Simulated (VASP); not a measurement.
# InP (F-43m) in VASP: a series of runs

Runs on InP. Level: LDA. Tasks: single point.

Program: VASP 6.6.1. These are calculated values, not measurements. Logs are shortened: lines on timing, memory, paths and dates and some standing lists are left out, and cuts for length are marked.

## Step 1: The cell of the first run

It takes space group F-43m (No. 216, cubic). Conventional cell: a = 5.827 Å, b = 5.827 Å, c = 5.827 Å, α = 90.00°, β = 90.00°, γ = 90.00°. Within 3.3 Å of In (site symmetry -43m) lie 4 P at 2.52 Å. P (site symmetry -43m) has 4 In at 2.52 Å within 3.3 Å.

## Step 2: Single point, LDA

The input, INCAR:

```
PREC = Accurate ; ENCUT = 500
EDIFF = 1E-6 ; ISMEAR = 0
SIGMA = 0.02 ; LREAL = False
LASPH = True ; NELM = 120
ALGO = Normal ; ISIF = 2
LWAVE = False ; LCHARG = False
GGA = CA ; NBANDS = 16
GGA_COMPAT = False
```

The input, KPOINTS:

```
Automatic mesh
0
Gamma
  10 10 10
```

The input, POSCAR:

```
InP
1.0
    0.0000000000      2.9134982441      2.9134982441
    2.9134982441      0.0000000000      2.9134982441
    2.9134982441      2.9134982441      0.0000000000
In P
1 1
Direct
    0.0000000000      0.0000000000      0.0000000000
    0.2500000000      0.2500000000      0.2500000000
```

Potentials or basis: VASP PAW LDA potentials, release 64 (In_d, P).

Started as:

```sh
> cat potpaw_LDA.64/In_d/POTCAR potpaw_LDA.64/P/POTCAR > POTCAR
> mpirun -np 1 vasp_std > vasp.out
```

OUTCAR:

```text
PREC = Accurate
   ENCUT = 500
   EDIFF = 1E-6
   ISMEAR = 0
   LREAL = False
   LASPH = True
   NELM = 120
   ISIF = 2
   GGA = CA

 ion  position               nearest neighbor table
   1  0.000  0.000  0.000-   2 2.52   2 2.52   2 2.52   2 2.52
   2  0.250  0.250  0.250-   1 2.52   1 2.52   1 2.52   1 2.52

  LATTYP: Found a face centered cubic cell.
 ALAT       =     5.8269964882

  Lattice vectors:

 A1 = (   0.0000000000,   2.9134982441,   2.9134982441)
 A2 = (   2.9134982441,   0.0000000000,   2.9134982441)
 A3 = (   2.9134982441,   2.9134982441,   0.0000000000)

Analysis of symmetry for initial positions (statically):
=====================================================================
 Subroutine PRICEL returns:
 Original cell was already a primitive cell.

 Routine SETGRP: Setting up the symmetry group for a
 face centered cubic supercell.

 Subroutine GETGRP returns: Found 24 space group operations
 (whereof 24 operations were pure point group operations)
 out of a pool of 48 trial point group operations.

The static configuration has the point symmetry T_d .

Analysis of symmetry for dynamics (positions and initial velocities):
=====================================================================
 Subroutine PRICEL returns:
 Original cell was already a primitive cell.

 Routine SETGRP: Setting up the symmetry group for a
 face centered cubic supercell.

 Subroutine GETGRP returns: Found 24 space group operations
 (whereof 24 operations were pure point group operations)
 out of a pool of 48 trial point group operations.

The dynamic configuration has the point symmetry T_d .

 Subroutine INISYM returns: Found 24 space group operations
 (whereof 24 operations are pure point group operations),
 and found     1 'primitive' translations

----------------------------------------------------------------------------------------

                                     Primitive cell

  volume of cell :      49.4623

  direct lattice vectors                    reciprocal lattice vectors
     0.000000000  2.913498244  2.913498244    -0.171615000  0.171615000  0.171615000
     2.913498244  0.000000000  2.913498244     0.171615000 -0.171615000  0.171615000
     2.913498244  2.913498244  0.000000000     0.171615000  0.171615000 -0.171615000

  length of vectors
     4.120308731  4.120308731  4.120308731     0.297245899  0.297245899  0.297245899

  position of ions in fractional coordinates (direct lattice)
     0.000000000  0.000000000  0.000000000
     0.250000000  0.250000000  0.250000000

  ion indices of the primitive-cell ions
   primitive index   ion index
                 1           1
                 2           2

----------------------------------------------------------------------------------------

 KPOINTS: Automatic mesh

Automatic generation of k-mesh.
 Grid dimensions read from file:
 generate k-points for:   10   10   10

 Generating k-lattice:

  Cartesian coordinates                     Fractional coordinates (reciprocal lattice)
    -0.017161500  0.017161500  0.017161500     0.100000000  0.000000000  0.000000000
     0.017161500 -0.017161500  0.017161500     0.000000000  0.100000000  0.000000000
     0.017161500  0.017161500 -0.017161500     0.000000000  0.000000000  0.100000000

  Length of vectors
     0.029724590  0.029724590  0.029724590

  Shift w.r.t. Gamma in fractional coordinates (k-lattice)
     0.000000000  0.000000000  0.000000000

 Subroutine IBZKPT returns following result:
 ===========================================

 Found     47 irreducible k-points:

 Following reciprocal coordinates:
            Coordinates               Weight
  0.000000  0.000000  0.000000      1.000000
  0.100000  0.000000  0.000000      8.000000
  0.200000  0.000000  0.000000      8.000000
  0.300000  0.000000  0.000000      8.000000
  0.400000  0.000000  0.000000      8.000000
  0.500000  0.000000  0.000000      4.000000
[... 16 lines left out ...]
  0.300000  0.300000  0.000000      6.000000
  0.400000  0.300000  0.000000     24.000000
 [... further k-points ...]
   k-points           NKPTS =     47   k-points in BZ     NKDIM =     47   number of bands    NBANDS=     16
   number of dos      NEDOS =    301   number of ions     NIONS =      2
   total plane-waves  NPLWV =  27000
   dimension x,y,z NGX =    30 NGY =   30 NGZ =   30
   dimension x,y,z NGXF=    60 NGYF=   60 NGZF=   60
   ions per type =               1   1
   NGX,Y,Z   is equivalent  to a cutoff of  12.10, 12.10, 12.10 a.u.
   NGXF,Y,Z  is equivalent  to a cutoff of  24.21, 24.21, 24.21 a.u.
 SYSTEM =  unknown system
   PREC   = accura    normal or accurate (medium, high low for compatibility)
   ISTART =      0    job   : 0-new  1-cont  2-samecut
   ICHARG =      2    charge: 1-file 2-atom 10-const
   ISPIN  =      1    spin polarized calculation?
   LNONCOLLINEAR =      F non collinear calculations
   LSORBIT =      F    spin-orbit coupling
   LASPH  =      T    aspherical Exc in radial PAW
   ENCUT  =  500.0 eV  36.75 Ry    6.06 a.u.   7.51  7.51  7.51*2*pi/ulx,y,z
   NELM   =    120;   NELMIN=  2; NELMDL= -5     # of ELM steps
   EDIFF  = 0.1E-05   stopping-criterion for ELM
   LREAL  =      F    real-space projection
   EDIFFG = 0.1E-04   stopping-criterion for IOM
   NSW    =      0    number of steps for IOM
   IBRION =     -1    ionic relax: 0-MD 1-quasi-New 2-CG
   NFREE  =      0    steps in history (QN), initial steepest desc. (CG)
   ISIF   =      2    stress and relaxation
   ISYM   =      2    0-nonsym 1-usesym 2-fastsym
   POTIM  = 0.5000    time-step for ionic-motion
   TEBEG  =    0.0;   TEEND  =   0.0 temperature during run
   PSTRESS=    0.0 pullay stress
   NELECT =      18.0000    total number of electrons
   NUPDOWN=      -1.0000    fix difference up-down
   EMIN   =  10.00;   EMAX   =-10.00  energy-range for DOS
   EFERMI =   0.00;   METHOD = LEGACY
   ISMEAR =     0;   SIGMA  =   0.02  broadening in eV -4-tet -1-fermi 0-gaus
   EFERMI_NEDOS =   21; number of points for ismear=-14 and -15
   IALGO  =     38    algorithm
   IMIX   =      4    mixing-type and parameters
     AMIX     =   0.40;   BMIX     =  1.00
     AMIX_MAG =   1.60;   BMIX_MAG =  1.00
  volume/ion in A,a.u.               =      24.73       166.89
  Fermi-wavevector in a.u.,A,eV,Ry     =   1.168802  2.208715 18.586890  1.366098
  Thomas-Fermi vector in A             =   2.305284
   LORBIT       =      0    0 simple, 1 ext, 2 COOP (PROOUT), +10 PAW based schemes
   GGA     = CA    functional components
   LHFCALC =     F    Hartree Fock is set to
   AEXX    =    0.0000 exact exchange contribution
   IVDW    =     0    specifies the selected vdW correction
   LEPSILON=     F    determine dielectric tensor
   LRPA    =     F    only Hartree local field effects (RPA)
 non-spin polarized calculation
 Gauss-broadening in eV      SIGMA  =   0.02
  energy-cutoff  :      500.00
  volume of cell :       49.46
 maximum number of plane-waves:      1279
   NGX = 15   NGY = 15   NGZ = 15

 number of electron      18.0000011 magnetization

 Free energy of the ion-electron system (eV)
  ---------------------------------------------------
  ext. energy  EPLUGINS =         0.00000000
  ---------------------------------------------------
  free energy    TOTEN  =        -9.67415668 eV

  energy without entropy =       -9.67415668  energy(sigma->0) =       -9.67415668

 E-fermi :   5.3043     XC(G=0):  -9.6864

 val. band max:        5.2027890578   @ k =   0.0000   0.0000   0.0000
 cond. band min:       5.8084151971   @ k =   0.0000   0.0000   0.0000
 fundamental gap:      0.6056261393
 Fermi energy:         5.3043185620

 k-point     1 :       0.0000    0.0000    0.0000
  band No.  band energies     occupation
      1      -9.0210      2.00000
      2      -9.0210      2.00000
      3      -9.0210      2.00000
      4      -8.8570      2.00000
      5      -8.8570      2.00000
      6      -6.4640      2.00000
[... 8 lines left out ...]
     15      14.6821      0.00000
     16      14.6821      0.00000

 k-point     2 :       0.1000    0.0000    0.0000
  band No.  band energies     occupation
      1      -9.0345      2.00000
      2      -9.0157      2.00000
      3      -9.0157      2.00000
      4      -8.8571      2.00000
      5      -8.8571      2.00000
      6      -6.3450      2.00000
[... 8 lines left out ...]
     15      14.1452      0.00000
     16      14.1546      0.00000

 k-point     3 :       0.2000    0.0000    0.0000
  band No.  band energies     occupation
      1      -9.0682      2.00000
      2      -9.0030      2.00000
      3      -9.0030      2.00000
      4      -8.8560      2.00000
      5      -8.8560      2.00000
      6      -6.0023      2.00000
[... 8 lines left out ...]
     15      13.7036      0.00000
     16      14.3831      0.00000

 k-point     4 :       0.3000    0.0000    0.0000
  band No.  band energies     occupation
      1      -9.1074      2.00000
      2      -8.9898      2.00000
      3      -8.9898      2.00000
      4      -8.8518      2.00000
      5      -8.8518      2.00000
      6      -5.4867      2.00000
[... 8 lines left out ...]
     15      13.9961      0.00000
     16      13.9961      0.00000

 k-point     5 :       0.4000    0.0000    0.0000
  band No.  band energies     occupation
      1      -9.1375      2.00000
      2      -8.9817      2.00000
      3      -8.9817      2.00000
      4      -8.8457      2.00000
      5      -8.8457      2.00000
      6      -4.9301      2.00000
[... 8 lines left out ...]
     15      14.9788      0.00000
     16      14.9788      0.00000

 k-point     6 :       0.5000    0.0000    0.0000
  band No.  band energies     occupation
      1      -9.1487      2.00000
      2      -8.9793      2.00000
      3      -8.9793      2.00000
      4      -8.8426      2.00000
      5      -8.8426      2.00000
      6      -4.6520      2.00000
[... 8 lines left out ...]
     15      15.8468      0.00000
     16      15.8468      0.00000

 k-point     7 :       0.1000    0.1000    0.0000
  band No.  band energies     occupation
      1      -9.0444      2.00000
      2      -9.0108      2.00000
      3      -9.0108      2.00000
      4      -8.8613      2.00000
      5      -8.8534      2.00000
      6      -6.3056      2.00000
[... 8 lines left out ...]
     15      14.4113      0.00000
     16      14.7723      0.00000

 k-point     8 :       0.2000    0.1000    0.0000
  band No.  band energies     occupation
      1      -9.0722      2.00000
      2      -9.0001      2.00000
      3      -8.9977      2.00000
      4      -8.8649      2.00000
      5      -8.8498      2.00000
      6      -6.0380      2.00000
[... 8 lines left out ...]
     15      14.5337      0.00000
     16      15.1854      0.00000

 k-point     9 :       0.3000    0.1000    0.0000
  band No.  band energies     occupation
      1      -9.1061      2.00000
      2      -8.9889      2.00000
      3      -8.9836      2.00000
      4      -8.8646      2.00000
      5      -8.8454      2.00000
      6      -5.5775      2.00000
[... 8 lines left out ...]
     15      14.6214      0.00000
     16      14.8698      0.00000
[... 172 lines left out ...]
 k-point    19 :       0.5000    0.2000    0.0000
  band No.  band energies     occupation
      1      -9.1616      2.00000
      2      -8.9654      2.00000
      3      -8.9524      2.00000
      4      -8.8690      2.00000
      5      -8.8374      2.00000
      6      -4.4790      2.00000
[... 8 lines left out ...]
     15      15.9317      0.00000
     16      16.4945      0.00000

 k-point    20 :      -0.4000    0.2000    0.0000
  band No.  band energies     occupation
      1      -9.1583      2.00000
      2      -8.9688      2.00000
      3      -8.9553      2.00000
      4      -8.8586      2.00000
      5      -8.8462      2.00000
      6      -4.3976      2.00000
[... 8 lines left out ...]
     15      14.6520      0.00000
     16      16.2580      0.00000

 k-point    21 :      -0.3000    0.2000    0.0000
  band No.  band energies     occupation
      1      -9.1424      2.00000
      2      -8.9731      2.00000
      3      -8.9651      2.00000
      4      -8.8570      2.00000
      5      -8.8511      2.00000
      6      -4.7855      2.00000
[... 8 lines left out ...]
     15      15.3840      0.00000
     16      16.5891      0.00000

 k-point    22 :      -0.2000    0.2000    0.0000
  band No.  band energies     occupation
      1      -9.1179      2.00000
      2      -8.9809      2.00000
      3      -8.9796      2.00000
      4      -8.8625      2.00000
      5      -8.8484      2.00000
      6      -5.3129      2.00000
[... 8 lines left out ...]
     15      15.4120      0.00000
     16      16.4462      0.00000

 k-point    23 :       0.3000    0.3000    0.0000
  band No.  band energies     occupation
      1      -9.1589      2.00000
      2      -8.9486      2.00000
      3      -8.9486      2.00000
      4      -8.8922      2.00000
      5      -8.8322      2.00000
      6      -5.1635      2.00000
[... 8 lines left out ...]
     15      15.4173      0.00000
     16      18.0395      0.00000

 k-point    24 :       0.4000    0.3000    0.0000
  band No.  band energies     occupation
      1      -9.1794      2.00000
      2      -8.9389      2.00000
      3      -8.9351      2.00000
      4      -8.8962      2.00000
      5      -8.8283      2.00000
      6      -4.7221      2.00000
[... 8 lines left out ...]
     15      15.8383      0.00000
     16      17.9069      0.00000

 [... further k-points ...]

------------------------ aborting loop because EDIFF is reached ----------------------------------------

  FORCE on cell =-STRESS in cart. coord.  units (eV):
  Direction    XX          YY          ZZ          XY          YZ          ZX
  --------------------------------------------------------------------------------------
  -------------------------------------------------------------------------------------
  Total        0.0042253      0.0042253      0.0042253     -0.0000000      0.0000000     -0.0000000
  in kB        0.1368640      0.1368640      0.1368640     -0.0000000      0.0000000     -0.0000000
  external PRESSURE =       0.1368640 kB  Pullay stress =       0.0000000 kB

 VOLUME and BASIS-vectors are now :
 -----------------------------------------------------------------------------
  energy-cutoff  :      500.00
  volume of cell :       49.46
      direct lattice vectors                 reciprocal lattice vectors
     0.000000000  2.913498244  2.913498244    -0.171615000  0.171615000  0.171615000
     2.913498244  0.000000000  2.913498244     0.171615000 -0.171615000  0.171615000
     2.913498244  2.913498244  0.000000000     0.171615000  0.171615000 -0.171615000

 POSITION                                       TOTAL-FORCE (eV/Angst)
 -----------------------------------------------------------------------------------
      0.00000      0.00000      0.00000        -0.000000      0.000000      0.000000
      1.45675      1.45675      1.45675         0.000000     -0.000000     -0.000000
 -----------------------------------------------------------------------------------
    total drift:                               -0.000000     -0.000000     -0.000000

  FREE ENERGIE OF THE ION-ELECTRON SYSTEM (eV)
  ---------------------------------------------------
  free  energy   TOTEN  =        -9.6741566797 eV

  energy  without entropy=       -9.6741566797  energy(sigma->0) =       -9.67415668
```

Run time: 41 s. Hardware: 1 thread of Intel Xeon (Emerald Rapids), shared host; peak memory 0.17 GiB.

What came out:

| Quantity | Value |
| --- | --- |
| Free energy | -9.6742 eV |
| Pressure | 0.0 GPa |
| Band gap on the k mesh | 0.61 eV |

Levels at points of the mesh, in eV from the valence-band top:
```csv
k point,band 5,band 6,band 7,band 8,band 9,band 10,band 11,band 12,band 13,band 14
"(0.00, 0.00, 0.00)",-14.06,-11.67,0.00,0.00,0.00,0.61,3.96,3.96,3.96,8.37
"(0.50, 0.00, 0.00)",-14.05,-9.85,-5.92,-1.02,-1.02,1.37,4.71,4.71,6.93,9.32
"(0.50, 0.50, 0.00)",-14.02,-9.16,-5.94,-2.42,-2.42,1.57,2.12,9.10,9.55,9.55
```

Caveat: semilocal functionals underestimate gaps, and a narrow one can read as zero; spin-orbit coupling is left out, which moves the levels of the heavy elements.

## Step 3: Single point, LDA

This run uses another cell than the first one, of 25.72 Å³/atom.

The input, INCAR:

```
SYSTEM = InP
ALGO = Normal
EDIFF = 1E-6
ENCUT = 500
GGA_COMPAT = .False.
ISIF = 2
ISMEAR = 0
LASPH = .True.
LCHARG = .False.
LREAL = .False.
LWAVE = .False.
NBANDS = 16
NELM = 120
PREC = Accurate
SIGMA = 0.1
```

The input, KPOINTS:

```
k-points
0
Gamma
  6 6 6
  0 0 0
```

The input, POSCAR:

```
InP
1.0
    0.0000000000      2.9519763900      2.9519763900
    2.9519763900      0.0000000000      2.9519763900
    2.9519763900      2.9519763900      0.0000000000
In P
1 1
Direct
    0.0000000000      0.0000000000      0.0000000000
    0.2500000000      0.2500000000      0.2500000000
```

Potentials or basis: VASP PAW LDA potentials, release 64 (In_d, P).

Started as:

```sh
> cat potpaw_LDA.64/In_d/POTCAR potpaw_LDA.64/P/POTCAR > POTCAR
> mpirun -np 1 vasp_std > vasp.out
```

Wall time 9.4 s (1 thread of Intel Xeon 8481C, shared host); peak memory 0.15 GiB.

Results (log left out):

```
Free energy            : -9.6440 eV
Pressure               : -2.6 GPa
Band gap on the k mesh : 0.39 eV
```

Levels at points of the mesh, in eV from the valence-band top:
| k point | band 7 | band 8 | band 9 | band 10 | band 11 | band 12 |
| --- | --- | --- | --- | --- | --- | --- |
| (0.00, 0.00, 0.00) | 0.00 | 0.00 | 0.00 | 0.39 | 3.96 | 3.96 |
| (0.50, 0.00, 0.00) | -5.72 | -0.96 | -0.96 | 1.27 | 4.69 | 4.69 |
| (0.50, 0.50, 0.00) | -5.77 | -2.29 | -2.29 | 1.63 | 2.12 | 8.86 |

Caveat: semilocal functionals underestimate gaps, and a narrow one can read as zero; spin-orbit coupling is left out, which moves the levels of the heavy elements.
